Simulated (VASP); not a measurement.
# InAs in VASP: a series of runs

InAs is run at these levels: PBE+D3(BJ); tasks: single point.

Program: VASP 6.6.1. These are calculated values, not measurements. Logs are shortened: lines on timing, memory, paths and dates and some standing lists are left out, and cuts for length are marked.

### Step 1. The cell of the first run

The cell holds a slab with vacuum, 2 atoms: a = 4.397 Å, b = 4.397 Å, c = 28.000 Å, α = 90.00°, β = 90.00°, γ = 120.00°.

### Step 2. Single point, PBE+D3(BJ)

INCAR

```
  ALGO = Normal
  DIPOL = 0.5 0.5 0.500
  EDIFF = 1E-6
  ENCUT = 400
  GGA = PE
  GGA_COMPAT = False
  IDIPOL = 3
  ISIF = 2
  ISMEAR = 0
  IVDW = 12
  LASPH = True
  LCHARG = True
  LDIPOL = True
  LELF = True
  LREAL = False
  LVACPOTAV = True
  LVHAR = True
  LWAVE = False
  NBANDS = 16
  NELM = 120
  NELMDL = -8
  PREC = Accurate
  SIGMA = 0.01
```

KPOINTS

```
k-points
0
Gamma
  9 9 1
```

POSCAR

```
InAs
1.0
    4.3970000000      0.0000000000      0.0000000000
   -2.1985000000      3.8079137004      0.0000000000
    0.0000000000      0.0000000000     28.0000000000
In As
1 1
Direct
    0.3333333333      0.6666666667      0.5153750000
    0.6666666667      0.3333333333      0.4846250000
```

Potentials or basis: VASP PAW PBE potentials, release 64 (In_d, As).

On the command line:

```
$ cat potpaw_PBE.64/In_d/POTCAR potpaw_PBE.64/As/POTCAR > POTCAR
$ mpirun -np 1 vasp_std > vasp.out
```

OUTCAR:

```text
EDIFF = 1E-6
   ENCUT = 400
   GGA = PE
   ISIF = 2
   ISMEAR = 0
   IVDW = 12
   LASPH = True
   LREAL = False
   NELM = 120
   NELMDL = -8
   PREC = Accurate
 IVDW          = 12

 ion  position               nearest neighbor table
   1  0.333  0.667  0.515-   2 2.68   2 2.68   2 2.68
   2  0.667  0.333  0.485-   1 2.68   1 2.68   1 2.68

  LATTYP: Found a hexagonal cell.
 ALAT       =     4.3970000000
 C/A-ratio  =     6.3679781669

  Lattice vectors:

 A1 = (   4.3970000000,   0.0000000000,   0.0000000000)
 A2 = (  -2.1985000000,   3.8079137004,   0.0000000000)
 A3 = (   0.0000000000,   0.0000000000,  28.0000000000)

Analysis of symmetry for initial positions (statically):
=====================================================================
 Subroutine PRICEL returns:
 Original cell was already a primitive cell.

 Routine SETGRP: Setting up the symmetry group for a
 hexagonal supercell.

 Subroutine GETGRP returns: Found  6 space group operations
 (whereof  6 operations were pure point group operations)
 out of a pool of 24 trial point group operations.

The static configuration has the point symmetry C_3v.

Analysis of symmetry for dynamics (positions and initial velocities):
=====================================================================
 Subroutine PRICEL returns:
 Original cell was already a primitive cell.

 Routine SETGRP: Setting up the symmetry group for a
 hexagonal supercell.

 Subroutine GETGRP returns: Found  6 space group operations
 (whereof  6 operations were pure point group operations)
 out of a pool of 24 trial point group operations.

The dynamic configuration has the point symmetry C_3v.

 Subroutine INISYM returns: Found  6 space group operations
 (whereof  6 operations are pure point group operations),
 and found     1 'primitive' translations

----------------------------------------------------------------------------------------

                                     Primitive cell

  volume of cell :     468.8151

  direct lattice vectors                    reciprocal lattice vectors
     4.397000000  0.000000000  0.000000000     0.227427792  0.131305497  0.000000000
    -2.198500000  3.807913700  0.000000000     0.000000000  0.262610993  0.000000000
     0.000000000  0.000000000 28.000000000     0.000000000  0.000000000  0.035714286

  length of vectors
     4.397000000  4.397000000 28.000000000     0.262610993  0.262610993  0.035714286

  position of ions in fractional coordinates (direct lattice)
     0.333333333  0.666666667  0.515375000
     0.666666667  0.333333333  0.484625000

  ion indices of the primitive-cell ions
   primitive index   ion index
                 1           1
                 2           2

----------------------------------------------------------------------------------------

 KPOINTS: k-points

Automatic generation of k-mesh.
 Grid dimensions read from file:
 generate k-points for:    9    9    1

 Generating k-lattice:

  Cartesian coordinates                     Fractional coordinates (reciprocal lattice)
     0.025269755  0.014589500  0.000000000     0.111111111  0.000000000  0.000000000
     0.000000000  0.029178999  0.000000000     0.000000000  0.111111111  0.000000000
     0.000000000  0.000000000  0.035714286     0.000000000  0.000000000  1.000000000

  Length of vectors
     0.029178999  0.029178999  0.035714286

  Shift w.r.t. Gamma in fractional coordinates (k-lattice)
     0.000000000  0.000000000  0.000000000

 Subroutine IBZKPT returns following result:
 ===========================================

 Found     12 irreducible k-points:

 Following reciprocal coordinates:
            Coordinates               Weight
  0.000000  0.000000  0.000000      1.000000
  0.111111  0.000000  0.000000      6.000000
  0.222222  0.000000  0.000000      6.000000
  0.333333  0.000000  0.000000      6.000000
  0.444444  0.000000  0.000000      6.000000
  0.111111  0.111111  0.000000      6.000000
  0.222222  0.111111  0.000000     12.000000
  0.333333  0.111111  0.000000     12.000000
  0.444444  0.111111  0.000000      6.000000
  0.222222  0.222222  0.000000      6.000000
  0.333333  0.222222  0.000000     12.000000
  0.333333  0.333333  0.000000      2.000000
   k-points           NKPTS =     12   k-points in BZ     NKDIM =     12   number of bands    NBANDS=     16
   number of dos      NEDOS =    301   number of ions     NIONS =      2
   total plane-waves  NPLWV = 172800
   dimension x,y,z NGX =    30 NGY =   30 NGZ =  192
   dimension x,y,z NGXF=    60 NGYF=   60 NGZF=  384
   ions per type =               1   1
   NGX,Y,Z   is equivalent  to a cutoff of  11.34, 11.34, 11.40 a.u.
   NGXF,Y,Z  is equivalent  to a cutoff of  22.69, 22.69, 22.80 a.u.
 SYSTEM =  unknown system
   PREC   = accura    normal or accurate (medium, high low for compatibility)
   ISTART =      0    job   : 0-new  1-cont  2-samecut
   ICHARG =      2    charge: 1-file 2-atom 10-const
   ISPIN  =      1    spin polarized calculation?
   LNONCOLLINEAR =      F non collinear calculations
   LSORBIT =      F    spin-orbit coupling
   LASPH  =      T    aspherical Exc in radial PAW
   ENCUT  =  400.0 eV  29.40 Ry    5.42 a.u.   7.17  7.17 45.66*2*pi/ulx,y,z
   NELM   =    120;   NELMIN=  2; NELMDL= -8     # of ELM steps
   EDIFF  = 0.1E-05   stopping-criterion for ELM
   LREAL  =      F    real-space projection
   EDIFFG = 0.1E-04   stopping-criterion for IOM
   NSW    =      0    number of steps for IOM
   IBRION =     -1    ionic relax: 0-MD 1-quasi-New 2-CG
   NFREE  =      0    steps in history (QN), initial steepest desc. (CG)
   ISIF   =      2    stress and relaxation
   ISYM   =      2    0-nonsym 1-usesym 2-fastsym
   POTIM  = 0.5000    time-step for ionic-motion
   TEBEG  =    0.0;   TEEND  =   0.0 temperature during run
   PSTRESS=    0.0 pullay stress
   NELECT =      18.0000    total number of electrons
   NUPDOWN=      -1.0000    fix difference up-down
   EMIN   =  10.00;   EMAX   =-10.00  energy-range for DOS
   EFERMI =   0.00;   METHOD = LEGACY
   ISMEAR =     0;   SIGMA  =   0.01  broadening in eV -4-tet -1-fermi 0-gaus
   EFERMI_NEDOS =   21; number of points for ismear=-14 and -15
   IALGO  =     38    algorithm
   IMIX   =      4    mixing-type and parameters
     AMIX     =   0.40;   BMIX     =  1.00
     AMIX_MAG =   1.60;   BMIX_MAG =  1.00
  volume/ion in A,a.u.               =     234.41      1581.86
  Fermi-wavevector in a.u.,A,eV,Ry     =   0.552287  1.043672  4.150068  0.305021
  Thomas-Fermi vector in A             =   1.584661
   LORBIT       =      0    0 simple, 1 ext, 2 COOP (PROOUT), +10 PAW based schemes
   GGA     = PE    functional components
   LHFCALC =     F    Hartree Fock is set to
   AEXX    =    0.0000 exact exchange contribution
   IVDW    =    12    specifies the selected vdW correction
   LEPSILON=     F    determine dielectric tensor
   LRPA    =     F    only Hartree local field effects (RPA)
 non-spin polarized calculation
 Gauss-broadening in eV      SIGMA  =   0.01
  energy-cutoff  :      400.00
  volume of cell :      468.82
 maximum number of plane-waves:      8571
 NGX is ok and might be reduce to    30
   NGX = 15   NGY = 15   NGZ = 91

 dipolmoment           0.000000      0.000000      0.000006 electrons x Angstroem

 number of electron      17.9999993 magnetization

 dipolmoment           0.000000      0.000000     -0.107575 electrons x Angstroem

 Free energy of the ion-electron system (eV)
  ---------------------------------------------------
  ext. energy  EPLUGINS =         0.00000000
  ---------------------------------------------------
  free energy    TOTEN  =        -6.84599847 eV

  energy without entropy =       -6.84599847  energy(sigma->0) =       -6.84599847

 E-fermi :  -3.6348     XC(G=0):  -1.5832

 val. band max:       -3.6810271910   @ k =   0.0000   0.0000   0.0000
 cond. band min:      -2.8196939404   @ k =   0.0000   0.0000   0.0000
 fundamental gap:      0.8613332507
 Fermi energy:        -3.6347903935

 k-point     1 :       0.0000    0.0000    0.0000
  band No.  band energies     occupation
      1     -17.7882      2.00000
      2     -17.7049      2.00000
      3     -17.7049      2.00000
      4     -17.6037      2.00000
      5     -17.6037      2.00000
      6     -13.9630      2.00000
[... 8 lines left out ...]
     15       1.1205      0.00000
     16       1.3581      0.00000

 k-point     2 :       0.1111    0.0000    0.0000
  band No.  band energies     occupation
      1     -17.7859      2.00000
      2     -17.7099      2.00000
      3     -17.7048      2.00000
      4     -17.6063      2.00000
      5     -17.5993      2.00000
      6     -13.8762      2.00000
[... 8 lines left out ...]
     15       1.4357      0.00000
     16       1.5026      0.00000

 k-point     3 :       0.2222    0.0000    0.0000
  band No.  band energies     occupation
      1     -17.7820      2.00000
      2     -17.7208      2.00000
      3     -17.7046      2.00000
      4     -17.6122      2.00000
      5     -17.5878      2.00000
      6     -13.6351      2.00000
[... 8 lines left out ...]
     15       1.8600      0.00000
     16       2.2265      0.00000

 k-point     4 :       0.3333    0.0000    0.0000
  band No.  band energies     occupation
      1     -17.7833      2.00000
      2     -17.7279      2.00000
      3     -17.7048      2.00000
      4     -17.6183      2.00000
      5     -17.5742      2.00000
      6     -13.3099      2.00000
[... 8 lines left out ...]
     15       2.5323      0.00000
     16       2.7755      0.00000
[... 96 lines left out ...]
 k-point    10 :       0.2222    0.2222    0.0000
  band No.  band energies     occupation
      1     -17.7813      2.00000
      2     -17.7294      2.00000
      3     -17.7077      2.00000
      4     -17.6169      2.00000
      5     -17.5739      2.00000
      6     -13.1481      2.00000
[... 8 lines left out ...]
     15       2.3502      0.00000
     16       2.7855      0.00000

 k-point    11 :       0.3333    0.2222    0.0000
  band No.  band energies     occupation
      1     -17.7829      2.00000
      2     -17.7294      2.00000
      3     -17.7095      2.00000
      4     -17.6174      2.00000
      5     -17.5707      2.00000
      6     -12.9369      2.00000
[... 8 lines left out ...]
     15       3.1772      0.00000
     16       3.2785      0.00000

 k-point    12 :       0.3333    0.3333    0.0000
  band No.  band energies     occupation
      1     -17.7818      2.00000
      2     -17.7294      2.00000
      3     -17.7110      2.00000
      4     -17.6158      2.00000
      5     -17.5722      2.00000
      6     -12.8594      2.00000
[... 8 lines left out ...]
     15       3.3950      0.00000
     16       3.5835      0.00000

------------------------ aborting loop because EDIFF is reached ----------------------------------------

 Edisp (eV)   -0.25647

 E8    (eV) :    -0.1263

  FORCE on cell =-STRESS in cart. coord.  units (eV):
  Direction    XX          YY          ZZ          XY          YZ          ZX
  --------------------------------------------------------------------------------------
  -------------------------------------------------------------------------------------
  Total      -1.35823    -1.35823    -0.57851     0.00000     0.00000    -0.00000
  in kB      -4.64174    -4.64174    -1.97708     0.00000     0.00000    -0.00000
  external pressure =       -3.75 kB  Pullay stress =        0.00 kB

 VOLUME and BASIS-vectors are now :
 -----------------------------------------------------------------------------
  energy-cutoff  :      400.00
  volume of cell :      468.82
      direct lattice vectors                 reciprocal lattice vectors
     4.397000000  0.000000000  0.000000000     0.227427792  0.131305497  0.000000000
    -2.198500000  3.807913700  0.000000000     0.000000000  0.262610993  0.000000000
     0.000000000  0.000000000 28.000000000     0.000000000  0.000000000  0.035714286

 POSITION                                       TOTAL-FORCE (eV/Angst)
 -----------------------------------------------------------------------------------
     -0.00000      2.53861     14.43050         0.000000     -0.000000     -0.650491
      2.19850      1.26930     13.56950        -0.000000      0.000000      0.650491
 -----------------------------------------------------------------------------------
    total drift:                                0.000000     -0.000000     -0.000771

  FREE ENERGIE OF THE ION-ELECTRON SYSTEM (eV)
  ---------------------------------------------------
  free  energy   TOTEN  =        -7.1024634711 eV

  energy  without entropy=       -7.1024634711  energy(sigma->0) =       -7.10246347

 vacuum level on the upper side and lower side of the slab         0.466         1.629
```

Run time: 75 s. Hardware: 1 thread of Intel Xeon 6975P-C (Granite Rapids), shared host; peak memory 0.45 GiB.

What came out:

```
Free energy                : -7.1025 eV
Largest force              : 0.650 eV/Å
Band gap on the k mesh     : 0.86 eV
Dispersion energy per atom : -0.128 eV
```

Forces in eV/Å, atoms in the order of the input:
```
In   0.000  0.000 -0.650
As   0.000  0.000  0.650
```

Levels at points of the mesh, in eV from the valence-band top:
```
           k point  band 7  band 8  band 9  band 10  band 11  band 12
(0.00, 0.00, 0.00)   -2.76    0.00    0.00     0.86     2.61     4.22
```

Caveat: spin-orbit coupling is left out, which moves the levels of the heavy elements.

### Step 3. Single point, PBE+D3(BJ)

INCAR

```
SYSTEM = InAs
ALGO = Normal ; DIPOL = 0.5 0.5 0.500
EDIFF = 1E-6 ; ENCUT = 400
GGA = PE ; GGA_COMPAT = .FALSE.
IDIPOL = 3 ; ISIF = 2
ISMEAR = 0 ; IVDW = 12
LASPH = .TRUE. ; LCHARG = .FALSE.
LDIPOL = .TRUE. ; LREAL = .FALSE.
LWAVE = .FALSE. ; NBANDS = 16
NELM = 120 ; NELMDL = -8
PREC = Accurate ; SIGMA = 0.01
```

KPOINTS

```
k-points
0
G
  9 9 1
  0 0 0
```

POSCAR

```
InAs
1.0
    4.3970000000      0.0000000000      0.0000000000
   -2.1985000000      3.8079137004      0.0000000000
    0.0000000000      0.0000000000     28.0000000000
In As
1 1
Direct
    0.3333333333      0.6666666667      0.5025535714
    0.6666666667      0.3333333333      0.4974464286
```

Potentials or basis: VASP PAW PBE potentials, release 64 (In_d, As).

On the command line:

```
$ cat potpaw_PBE.64/In_d/POTCAR potpaw_PBE.64/As/POTCAR > POTCAR
$ mpirun -np 1 vasp_std > vasp.out
```

Run time: 72 s. Hardware: 1 thread of Intel Xeon 6975P-C (Granite Rapids), shared host; peak memory 0.45 GiB.

It converged, with:

```yaml
Free_energy: -7.0527 eV
Largest_force: 0.192 eV/Å
Band_gap_on_the_k_mesh: zero (bands 9 and 10 overlap by 0.42 eV)
Dispersion_energy_per_atom: -0.130 eV
```

Forces in eV/Å, atoms in the order of the input:
```
In   0.000  0.000  0.192
As   0.000  0.000 -0.192
```

Levels at points of the mesh, in eV from the Fermi level:
| k point | band 7 | band 8 | band 9 | band 10 | band 11 | band 12 |
| --- | --- | --- | --- | --- | --- | --- |
| (0.00, 0.00, 0.00) | -1.73 | -0.66 | -0.66 | -0.42 | 3.98 | 4.48 |

Caveat: spin-orbit coupling is left out, which moves the levels of the heavy elements.

(Continued in part 2 of 2.)
